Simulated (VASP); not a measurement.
# GaP (R-3m) in VASP: single point with PBEsol

Aim: the single point of GaP with PBEsol.

All numbers are computed with VASP 6.6.1; they aren't measurements. Logs are shortened: lines on timing, memory, paths and dates and some standing lists are left out, and cuts for length are marked.

## Step 1: The cell of the first run

Symmetry: R-3m, No. 166, trigonal system. The conventional cell has a = 3.830 Å, b = 3.830 Å, c = 19.073 Å, α = 90.00°, β = 90.00°, γ = 120.00°. Within 3.1 Å of Ga (site symmetry 3m) lie 3 P at 2.37 Å and 1 Ga at 2.45 Å. P (site symmetry 3m) has 1 P at 2.21 Å and 3 Ga at 2.37 Å within 2.9 Å.

## Step 2: Single point, PBEsol

Input file INCAR:

```
SYSTEM = GaP
ALGO = Normal
EDIFF = 1E-6
ENCUT = 500
GGA = PS
GGA_COMPAT = .False.
ISIF = 2
ISMEAR = 0
LASPH = .True.
LCHARG = .False.
LREAL = .False.
LWAVE = .False.
NBANDS = 26
NELM = 120
PREC = Accurate
SIGMA = 0.02
```

Input file KPOINTS:

```
k-points
0
Gamma
  12 12 12
  0 0 0
```

Input file POSCAR:

```
GaP
1.0
    1.9150641947      1.1056628267      6.3577509527
   -1.9150641947      1.1056628267      6.3577509527
    0.0000000000     -2.2113256583      6.3577509518
Ga P
2 2
Direct
    0.4357902565      0.4357902565      0.4357902565
    0.5642097435      0.5642097435      0.5642097435
    0.0578063680      0.0578063680      0.0578063680
    0.9421936320      0.9421936320      0.9421936320
```

Potentials or basis: VASP PAW PBE potentials, release 64 (Ga_d, P).

Run with:

```console
cat potpaw_PBE.64/Ga_d/POTCAR potpaw_PBE.64/P/POTCAR > POTCAR
mpirun -np 1 vasp_std > vasp.out
```

OUTCAR:

```text
SYSTEM = GaP
   EDIFF = 1E-6
   ENCUT = 500
   GGA = PS
   ISIF = 2
   ISMEAR = 0
   LASPH = .True.
   LREAL = .False.
   NELM = 120
   PREC = Accurate

 ion  position               nearest neighbor table
   1  0.436  0.436  0.436-   3 2.37   3 2.37   3 2.37   2 2.45
   2  0.564  0.564  0.564-   4 2.37   4 2.37   4 2.37   1 2.45
   3  0.058  0.058  0.058-   4 2.21   1 2.37   1 2.37   1 2.37
   4  0.942  0.942  0.942-   3 2.21   2 2.37   2 2.37   2 2.37

  LATTYP: Found a trigonal (rhomboedric) cell.
 ALAT       =     6.7313414958
 COS(alpha) =     0.8381199160

  Lattice vectors:

 A1 = (   1.9150641947,   1.1056628267,   6.3577509527)
 A2 = (  -1.9150641947,   1.1056628267,   6.3577509527)
 A3 = (   0.0000000000,  -2.2113256583,   6.3577509518)

Analysis of symmetry for initial positions (statically):
=====================================================================
 Subroutine PRICEL returns:
 Original cell was already a primitive cell.

 Routine SETGRP: Setting up the symmetry group for a
 trigonal (rhombohedral) supercell.

 Subroutine GETGRP returns: Found 12 space group operations
 (whereof 12 operations were pure point group operations)
 out of a pool of 12 trial point group operations.

The static configuration has the point symmetry D_3d.

Analysis of symmetry for dynamics (positions and initial velocities):
=====================================================================
 Subroutine PRICEL returns:
 Original cell was already a primitive cell.

 Routine SETGRP: Setting up the symmetry group for a
 trigonal (rhombohedral) supercell.

 Subroutine GETGRP returns: Found 12 space group operations
 (whereof 12 operations were pure point group operations)
 out of a pool of 12 trial point group operations.

The dynamic configuration has the point symmetry D_3d.

 Subroutine INISYM returns: Found 12 space group operations
 (whereof 12 operations are pure point group operations),
 and found     1 'primitive' translations

----------------------------------------------------------------------------------------

                                     Primitive cell

  volume of cell :      80.7720

  direct lattice vectors                    reciprocal lattice vectors
[... 87 lines left out ...]
   LSORBIT =      F    spin-orbit coupling
   LASPH  =      T    aspherical Exc in radial PAW
   ENCUT  =  500.0 eV  36.75 Ry    6.06 a.u.  12.27 12.27 12.27*2*pi/ulx,y,z
   NELM   =    120;   NELMIN=  2; NELMDL= -5     # of ELM steps
   EDIFF  = 0.1E-05   stopping-criterion for ELM
   LREAL  =      F    real-space projection
   EDIFFG = 0.1E-04   stopping-criterion for IOM
   NSW    =      0    number of steps for IOM
   IBRION =     -1    ionic relax: 0-MD 1-quasi-New 2-CG
   NFREE  =      0    steps in history (QN), initial steepest desc. (CG)
   ISIF   =      2    stress and relaxation
   ISYM   =      2    0-nonsym 1-usesym 2-fastsym
   POTIM  = 0.5000    time-step for ionic-motion
   TEBEG  =    0.0;   TEEND  =   0.0 temperature during run
   PSTRESS=    0.0 pullay stress
   NELECT =      36.0000    total number of electrons
   NUPDOWN=      -1.0000    fix difference up-down
   EMIN   =  10.00;   EMAX   =-10.00  energy-range for DOS
   EFERMI =   0.00;   METHOD = LEGACY
   ISMEAR =     0;   SIGMA  =   0.02  broadening in eV -4-tet -1-fermi 0-gaus
   EFERMI_NEDOS =   21; number of points for ismear=-14 and -15
   IALGO  =     38    algorithm
   IMIX   =      4    mixing-type and parameters
     AMIX     =   0.40;   BMIX     =  1.00
     AMIX_MAG =   1.60;   BMIX_MAG =  1.00
  volume/ion in A,a.u.               =      20.19       136.27
  Fermi-wavevector in a.u.,A,eV,Ry     =   1.250514  2.363130 21.276607  1.563786
  Thomas-Fermi vector in A             =   2.384505
   LORBIT       =      0    0 simple, 1 ext, 2 COOP (PROOUT), +10 PAW based schemes
   GGA     = PS    functional components
   LHFCALC =     F    Hartree Fock is set to
   AEXX    =    0.0000 exact exchange contribution
   IVDW    =     0    specifies the selected vdW correction
   LEPSILON=     F    determine dielectric tensor
   LRPA    =     F    only Hartree local field effects (RPA)
 non-spin polarized calculation
 Gauss-broadening in eV      SIGMA  =   0.02
  energy-cutoff  :      500.00
  volume of cell :       80.77
 maximum number of plane-waves:      2072
 NGX is ok and might be reduce to    50

 number of electron      36.0000000 magnetization

 Free energy of the ion-electron system (eV)
  ---------------------------------------------------
  ext. energy  EPLUGINS =         0.00000000
  ---------------------------------------------------
  free energy    TOTEN  =       -19.33478417 eV

  energy without entropy =      -19.33478417  energy(sigma->0) =      -19.33478417

 E-fermi :   5.0474     XC(G=0): -10.0384

 val. band max:        4.9224623021   @ k =   0.0000   0.0000   0.0000
 cond. band min:       5.6134023078   @ k =   0.5000   0.5000  -0.0000
 fundamental gap:      0.6909400057
 Fermi energy:         5.0474073930

 k-point     1 :       0.0000    0.0000    0.0000
  band No.  band energies     occupation
      1      -9.9032      2.00000
      2      -9.7571      2.00000
      3      -9.7571      2.00000
      4      -9.7398      2.00000
      5      -9.7398      2.00000
      6      -9.6811      2.00000
[... 685 lines left out ...]
     25      12.1433      0.00000
     26      12.7862      0.00000

 [... further k-points ...]

------------------------ aborting loop because EDIFF is reached ----------------------------------------

  FORCE on cell =-STRESS in cart. coord.  units (eV):
  Direction    XX          YY          ZZ          XY          YZ          ZX
  --------------------------------------------------------------------------------------
  -------------------------------------------------------------------------------------
  Total       -0.0313735     -0.0313735     -0.0382603      0.0000000      0.0000000     -0.0000000
  in kB       -0.6223177     -0.6223177     -0.7589232      0.0000000      0.0000000     -0.0000000
  external PRESSURE =      -0.6678529 kB  Pullay stress =       0.0000000 kB

 VOLUME and BASIS-vectors are now :
 -----------------------------------------------------------------------------
  energy-cutoff  :      500.00
  volume of cell :       80.77
      direct lattice vectors                 reciprocal lattice vectors
     1.915064195  1.105662827  6.357750953     0.261087854  0.150739143  0.052429442
    -1.915064195  1.105662827  6.357750953    -0.261087854  0.150739143  0.052429442
     0.000000000 -2.211325658  6.357750952     0.000000000 -0.301478285  0.052429442

 POSITION                                       TOTAL-FORCE (eV/Angst)
 -----------------------------------------------------------------------------------
      0.00000     -0.00000      8.31194         0.000000     -0.000000      0.004875
      0.00000     -0.00000     10.76132         0.000000      0.000000     -0.004875
      0.00000     -0.00000      1.10256         0.000000      0.000000     -0.012317
      0.00000     -0.00000     17.97070         0.000000     -0.000000      0.012317
 -----------------------------------------------------------------------------------
    total drift:                                0.000000     -0.000000     -0.000000

  FREE ENERGIE OF THE ION-ELECTRON SYSTEM (eV)
  ---------------------------------------------------
  free  energy   TOTEN  =       -19.3347841735 eV

  energy  without entropy=      -19.3347841735  energy(sigma->0) =      -19.33478417
```

stdout:

```text
POSCAR found type information on POSCAR GaP
 POSCAR found :  2 types and       4 ions
 scaLAPACK will be used
 -----------------------------------------------------------------------------
|                                                                             |
|                                                                             |
|     You enforced a specific xc type in the INCAR file but a different       |
|     I HOPE YOU KNOW WHAT YOU ARE DOING!                                     |
|                                                                             |
 -----------------------------------------------------------------------------

 LDA part: xc-table for (Slater+PW92), standard interpolation
 POSCAR, INCAR and KPOINTS ok, starting setup
 FFT: planning ... GRIDC
 FFT: planning ... GRID_SOFT
 FFT: planning ... GRID
 WAVECAR not read
 entering main loop
```

It took 15 min on 1 thread of Oxide Virtual Turin-like, shared host; peak memory 0.53 GiB.

What came out:

- Free energy: -19.3348 eV
- Pressure: -0.1 GPa
- Largest force: 0.012 eV/Å
- Band gap on the k mesh: 0.69 eV (least direct gap 1.15 eV)

Forces in eV/Å, atoms in the order of the input:
```
Ga   0.000  0.000  0.005
Ga   0.000  0.000 -0.005
P    0.000  0.000 -0.012
P    0.000  0.000  0.012
```

Caveat: semilocal functionals underestimate gaps, and a narrow one can read as zero; the PAW data sets were made with another functional, which shifts forces and pressure a little.
